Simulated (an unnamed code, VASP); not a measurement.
## Two plane-wave programs on TiSe

```
Ti Se
1.0
     3.29660    0.00000    0.00000
     0.00000    3.29660    0.00000
     0.00000    0.00000    3.29660
Ti Se
1 1
Direct
  0.00000 0.00000 0.00000
  0.50000 0.50000 0.50000
```

Alike in both runs: task relaxation of cell and atoms; functional PBE; k mesh 6 × 6 × 6; occupations gaussian, width 0.1 eV; collinear spin.

```csv
,VASP,unnamed code
version,VASP 6.6.1,unnamed code
potentials or method,"VASP PAW PBE potentials, release 64 (Ti_sv, Se)","scalar-relativistic, plane waves, PAW"
plane-wave cutoff (eV),500,420
valence electrons in the cell,18,28
```

The unnamed code gave:

```
gap on the k mesh at the Fermi level, each at its own relaxed structure (eV)  : none
net moment per atom (μB)                                                      : 0.00
relaxed volume (Å³/atom)                                                      : 16.47
relaxed length of the cell vector where the two differ most in proportion (Å) : 3.206
```

**Question.** Which values does VASP return?

**Answer.** gap on the k mesh at the Fermi level, each at its own relaxed structure (eV): none; net moment per atom (μB): 0.00; relaxed volume (Å³/atom): 16.48; relaxed length of the cell vector where the two differ most in proportion (Å): 3.206.

A gap of «none» marks a metal or a gap that the smearing closes. VASP's potentials hold 18 valence electrons a cell and the unnamed code's 28, so a difference there can come from the potentials and not from the codes. The unnamed code's warnings: seeded moment not kept.

Time and hardware:

- unnamed code: 13 s of wall time on 1 thread of an Arm Neoverse V1, started by `dft run input.yaml --threads 1 --pin off --max-ram 2048MiB --backend cpu --events-out ev --progress --plain --runs-dir out`.

Each run was timed once on a host shared with other jobs, which can slow it. The unnamed code's time covers its whole relaxation, of 5 steps. The unnamed code was a development build. These times show the scale of the cost.
